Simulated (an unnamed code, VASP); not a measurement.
Si2W in VASP and in the unnamed code

File INCAR:

```
ALGO = Normal
EDIFF = 1E-6
EDIFFG = -0.025
ENCUT = 600
GGA = PE
IBRION = 2
ISIF = 3
ISMEAR = 0
LASPH = T
LCHARG = F
LREAL = F
LWAVE = F
NELM = 100
NSW = 80
PREC = Accurate
SIGMA = 0.2
```

Contents of KPOINTS:

```
k-points
0
Gamma
  8 4 4
```

Contents of POSCAR:

```
Si2W
1.0
    3.0194316005      0.0509973115      0.0596814429
    0.0883299345      5.0166423336      0.0226880029
    0.1183267377      0.0259704346      5.9207773464
Si W
4 2
Direct
    0.5150357494      0.1550692851      0.6564232491
   -0.0026110904      0.6639935776      0.6688189885
    0.0248816054      0.3326747159      0.3498719649
    0.4726027678      0.8344794270      0.3234487959
    0.0200637033      0.0016084895      0.0033676527
    0.4700272645      0.5121745049      0.9980693490
```

Input for the unnamed code:

```yaml
crystal:
  lattice:
    - [3.0194316005, 0.0509973115, 0.0596814429]
    - [0.0883299345, 5.0166423336, 0.0226880029]
    - [0.1183267377, 0.0259704346, 5.9207773464]
  atoms:
    - { symbol: Si, position: [0.5150357494, 0.1550692851, 0.6564232491] }
    - { symbol: Si, position: [-0.0026110904, 0.6639935776, 0.6688189885] }
    - { symbol: Si, position: [0.0248816054, 0.3326747159, 0.3498719649] }
    - { symbol: Si, position: [0.4726027678, 0.834479427, 0.3234487959] }
    - { symbol: W, position: [0.0200637033, 0.0016084895, 0.0033676527] }
    - { symbol: W, position: [0.4700272645, 0.5121745049, 0.998069349] }
basis:
  ecutwfc: 420
kpoints:
  mp_grid: { grid: [8, 4, 4] }
hamiltonian:
  xc: pbe
scf:
  occupations: { method: gaussian, width: 0.2 }
  lower_state_search: "off"
output:
  forces: true
  stress: true
  eigenvalues: true
relax:
  adjacent_minimum: "off"
  f_tol: 0.025
  max_steps: 60
  cell: { stress_tol: 0.25 }
```

Change from the starting cell: cell x2, atoms moved at random (sigma 0.1 Å) and cell strained at random (1.5 %), then relaxed without symmetry.

Alike in both runs: task relaxation of cell and atoms; functional PBE; k mesh 8 × 4 × 4; occupations gaussian, width 0.2 eV; no spin polarisation.

```csv
,VASP,unnamed code
version,VASP 6.6.1,unnamed code
potentials or method,"VASP PAW PBE potentials, release 64 (Si, W_sv)","scalar-relativistic, plane waves, PAW"
plane-wave cutoff (eV),600,420
valence electrons in the cell,44,44
```

|  | VASP | unnamed code | unnamed code less VASP |
| --- | --- | --- | --- |
| gap on the k mesh at the Fermi level, each at its own relaxed structure (eV) | none | none | - |
| relaxed volume (Å³/atom) | 14.76 | 14.73 | -0.023 |
| relaxed length of the cell vector where the two differ most in proportion (Å) | 2.957 | 2.953 | -0.0044 |

A gap of «none» marks a metal or a gap that the smearing closes.

Spin-orbit coupling is off throughout.

Cost of the runs:

- unnamed code: 237 s of wall time on 1 thread of an Intel Xeon at 2.5 GHz (Skylake/Cascade Lake), started by `dft run input.yaml --threads 1 --pin off --max-ram 2560MiB --backend cpu --events-out ev --progress --plain --runs-dir out`.

Each run was timed once on a host shared with other jobs, which can slow it. The unnamed code's time covers its whole relaxation, of 8 steps. The unnamed code was a development build.
